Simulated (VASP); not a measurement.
Crystal: BN.

```xyz
4
Lattice="2.4982 0.0000 0.0000 -1.2491 2.1635 0.0000 0.0000 0.0000 6.6357" Properties=species:S:1:pos:R:3 pbc="T T T"
B     0.0000    1.4424    1.6589
B     1.2491    0.7212    4.9768
N     0.0000    1.4424    4.9768
N     1.2491    0.7212    1.6589
```

Base run:

```yaml
Program: VASP 6.6.1
Functional: PBE
Dispersion: D3(BJ)
Potentials_or_basis: VASP PAW PBE potentials, release 64 (B, N)
Cutoff: 600 eV
k_mesh: 9 × 9 × 4
Occupations: gaussian, width 0.02 eV
Spin: no spin polarisation
```

Its results: band gap on the k mesh 4.41 eV (least direct gap 4.66 eV); pressure 2.3 GPa.

Problem. The run is repeated on the same cell with these changes: k mesh from 9 × 9 × 4 to 6 × 6 × 2. What comes out?

Solution. Band gap on the k mesh 4.29 eV (least direct gap 4.66 eV); pressure 2.3 GPa.

Caveats: some runs use coarse meshes.

A k mesh can miss the band edges.

Run times: of two timed runs behind this (PBE+D3(BJ) single point; inputs of 4 atoms), the shorter took 8.1 s of wall time and the longer 31 s, on one MPI rank of Intel Xeon (Emerald Rapids) or Intel Xeon 8481C. The hosts were shared with other jobs, which can slow a run.
